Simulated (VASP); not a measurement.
Ti3SiPd: single point with PBE

The system is Ti3SiPd.

```
CELL_PARAMETERS angstrom
3.23231 -3.22914 0.00000
3.23231 3.22914 0.00000
0.00000 0.00000 4.56899
ATOMIC_POSITIONS crystal
Ti 0.00000 0.00000 0.50000
Ti 0.50000 0.00000 0.00000
Ti 0.00000 0.50000 0.00000
Si 0.00000 0.00000 0.00000
Pd 0.50000 0.50000 0.50000
```

The cell was generated, and may not be a known phase.

| Property | Result |
| --- | --- |
| Program | VASP 6.6.1 |
| Task | single point |
| Functional | PBE |
| Potentials or basis | VASP PAW PBE potentials, release 64 (Ti_sv, Si, Pd) |
| Cutoff | 500 eV |
| k mesh | 4 × 4 × 4 |
| Occupations | gaussian, width 0.2 eV |
| Spin | no spin polarisation |
| Dipole correction | no |
| Further INCAR settings | ALGO = Normal; EDIFF = 1e-06; NBANDS = 33 |

```json
{"Pressure": "0.5 GPa", "Band gap on the k mesh": "zero (bands 25 and 26 overlap by 0.81 eV)"}
```

Levels at points of the mesh, in eV from the Fermi level:
```
           k point  band 21  band 22  band 23  band 24  band 25  band 26  band 27  band 28  band 29  band 30
(0.00, 0.00, 0.00)    -0.67    -0.66    -0.66    -0.66    -0.66     0.42     0.42     1.16     1.16     1.78
(0.50, 0.00, 0.00)    -1.11    -0.94    -0.92    -0.92    -0.58    -0.58     0.88     1.00     1.09     1.38
(0.50, 0.50, 0.00)    -1.75    -1.73    -0.46    -0.45    -0.04     0.40     0.40     0.70     0.71     1.30
(0.00, 0.00, 0.50)    -1.11    -0.94    -0.92    -0.92    -0.58    -0.58     0.88     1.00     1.09     1.38
(0.50, 0.00, 0.50)    -1.75    -1.73    -0.45    -0.45    -0.04     0.40     0.40     0.71     0.71     1.30
(0.50, 0.50, 0.50)    -1.84    -1.84     0.23     0.23     0.24     0.61     0.61     0.61     1.28     1.29
```

Wall time 69 s on 1 thread of Intel Xeon 8481C (shared host), peak memory 0.24 GiB.
